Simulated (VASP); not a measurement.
The system is MgO.

```
Mg O
1.0
     0.00000    2.12685    2.12685
     2.12685    0.00000    2.12685
     2.12685    2.12685    0.00000
Mg O
1 1
Direct
  0.00000 0.00000 0.00000
  0.50000 0.50000 0.50000
```

| Property | Result |
| --- | --- |
| Program | VASP 6.6.1 |
| Task | relaxation of cell and atoms |
| Functional | r2SCAN |
| Potentials or basis | VASP PAW PBE potentials, release 64 (Mg_sv, O) |
| Cutoff | 920 eV |
| k mesh | 10 × 10 × 10 |
| Occupations | fermi-dirac, width 0.02 eV |
| Spin | no spin polarisation |

At the start: pressure -4.9 GPa; volume 9.62 Å³/atom.

Question: How do energy, volume and symmetry change on relaxing?

Answer: Over 4 steps the energy falls by 4.6 meV/atom and the volume is 9.32 Å³/atom (-3.1 %); space group Fm-3m (No. 225, to 0.1 Å) before and after.

Step by step:
```tsv
step	energy change (eV)	largest force (eV/Å)	pressure (GPa)	volume (Å³)
1	0.0000	0.0000	-4.88	19.24
2	-0.0078	0.0000	1.83	18.44
3	-0.0091	0.0000	-0.14	18.65
4	-0.0091	0.0000	0.00	18.64
```

Final structure:
```xyz
2
Lattice="0.0000 2.1043 2.1043 2.1043 0.0000 2.1043 2.1043 2.1043 0.0000" Properties=species:S:1:pos:R:3 pbc="T T T"
Mg    2.1043    2.1043    0.0000
O     2.1043    2.1043    2.1043
```

Caveat: the PAW data sets were made with another functional, which shifts forces and pressure a little.

Timing: the r2SCAN cell relaxation behind this (2 atoms in its input) needed 3.1 min of wall time on one MPI rank of Intel Xeon 6975P-C (Granite Rapids). The command was `mpirun -np 1 vasp_std > vasp.out`. The host was shared with other jobs, which can slow a run.
